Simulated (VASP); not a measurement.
Wanted: the native input for a VASP 6.6.1 run.

| Quantity | Value |
| --- | --- |
| Task | single point |
| Functional | PBEsol |
| Potentials or basis | VASP PAW PBE potentials, release 64 (Ca_sv) |
| Cutoff | 520 eV |
| k mesh | 14 × 14 × 14 |
| Occupations | gaussian, width 0.1 eV |
| Spin | no spin polarisation |
| Dipole correction | no |
| Further INCAR settings | ALGO = Fast; EDIFF = 1e-07; NBANDS = 17 |

The structure of Ca lies in POSCAR:

```
Ca
1.0
    0.0000000000      4.2186036771      4.2186036771
    4.2186036771      0.0000000000      4.2186036771
    4.2186036771      4.2186036771      0.0000000000
Ca
2
Direct
    0.5000000000      0.5000000000      0.5000000000
    0.7500000000      0.7500000000      0.7500000000
```

This isn't the form of Ca at room conditions, which is fcc.

These files were run (other wordings do the same):

INCAR

```
SYSTEM = Ca
  PREC = Accurate
  ENCUT = 520
  EDIFF = 1E-7
  ISMEAR = 0
  SIGMA = 0.1
  LREAL = .False.
  LASPH = .True.
  NELM = 60
  ALGO = Fast
  ISIF = 2
  LWAVE = .False.
  LCHARG = .True.
  GGA = PS
  LELF = .True.
  LVHAR = .True.
  NBANDS = 17
```

KPOINTS

```
regular mesh
0
Gamma
  14 14 14
  0 0 0
```

Potentials or basis: VASP PAW PBE potentials, release 64 (Ca_sv).

Launch:

```console
$ cat potpaw_PBE.64/Ca_sv/POTCAR > POTCAR
$ mpirun -np 1 vasp_std > vasp.out
```

Results of the run:

The pressure is 0.0 GPa and the band gap on the k mesh is zero (bands 10 and 11 overlap by 0.84 eV).

Caveat: the PAW data sets were made with another functional, which shifts forces and pressure a little.

It took 11 min on 1 thread of Intel(R) Xeon(R) 6975P-C (Granite Rapids), with other jobs on the host, peak memory 0.46 GiB.
